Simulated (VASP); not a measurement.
Here is a VASP 6.6.1 calculation.

File INCAR:

```
SYSTEM = Ag
ALGO = Fast
EDIFF = 1E-6
ENCUT = 520
GGA = PE
ISIF = 2
ISMEAR = 0
LASPH = .True.
LCHARG = .True.
LELF = .True.
LREAL = .False.
LVHAR = .True.
LWAVE = .False.
NBANDS = 12
NELM = 60
PREC = Accurate
SIGMA = 0.15
```

The input KPOINTS:

```
k-points
0
Gamma
  20 20 20
  0 0 0
```

File POSCAR:

```
Ag
1.0
    0.0000000000      2.0124535000      2.0737465000
    2.0124535000      0.0000000000      2.0737465000
    2.0124535000      2.0124535000      0.0000000000
Ag
1
Direct
    0.0000000000      0.0000000000      0.0000000000
```

Potentials or basis: VASP PAW PBE potentials, release 64 (Ag).

Launch:

```console
$ cat potpaw_PBE.64/Ag/POTCAR > POTCAR
$ mpirun -np 1 vasp_std > vasp.out
```

Estimate the band gap on the k mesh.

zero (an odd number of electrons rules out a gap without spin polarisation).

Estimate the pressure.

6.5 GPa.

Stress tensor (GPa, compression positive):
```
6.94 0.00 0.00
0.00 6.94 0.00
0.00 0.00 5.50
```

Caveat: the cell differs from its parent crystal (strain -0.015 along x and y, +0.015 along z); the cell stands under pressure.

The PBE single point behind this needed 44 s (wall time) on one MPI rank of Intel Xeon 6975P-C (Granite Rapids). The host was shared, so the time is rough.
